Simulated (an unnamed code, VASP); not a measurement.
CdGaO3: VASP beside the unnamed code

```
CELL_PARAMETERS angstrom
2.67675 1.54542 4.32460
-2.67675 1.54542 4.32460
0.00000 -3.09084 4.32460
ATOMIC_POSITIONS crystal
Ga 0.00000 0.00000 0.00000
Ga 0.50000 0.50000 0.50000
O 0.80480 0.69520 0.25000
O 0.25000 0.80480 0.69520
O 0.69520 0.25000 0.80480
O 0.19520 0.30480 0.75000
O 0.75000 0.19520 0.30480
O 0.30480 0.75000 0.19520
Cd 0.25000 0.25000 0.25000
Cd 0.75000 0.75000 0.75000
```

Alike in both runs: task single point; functional r2SCAN; k mesh 7 × 7 × 7; occupations fermi-dirac, width 0.0381 eV; no spin polarisation.

```csv
,VASP,unnamed code
version,VASP 6.6.1,unnamed code
potentials or method,"VASP PAW PBE potentials, release 64 (Ga_d, O, Cd)",PAW plane waves
plane-wave cutoff (eV),520,500
valence electrons in the cell,86,102
```

VASP gave:

| Property | Result |
| --- | --- |
| pressure (GPa) | 6.6 |
| traceless stress, the component that is largest in VASP (GPa) | 1.01 |
| rms of the force components (eV/Å) | 0.381 |

**Question.** What did the unnamed code give for the same quantities?

**Answer.** Pressure (GPa): 4.9; traceless stress, the component that is largest in VASP (GPa): 1.12; rms of the force components (eV/Å): 0.382.

VASP's potentials were made for PBE, not for r2SCAN. Atom by atom the forces differ by 0.001 eV/Å (rms over components). VASP's potentials hold 86 valence electrons a cell and the unnamed code's 102, so a difference there can come from the potentials and not from the codes. The unnamed code's warnings: structure snapped to symmetry.
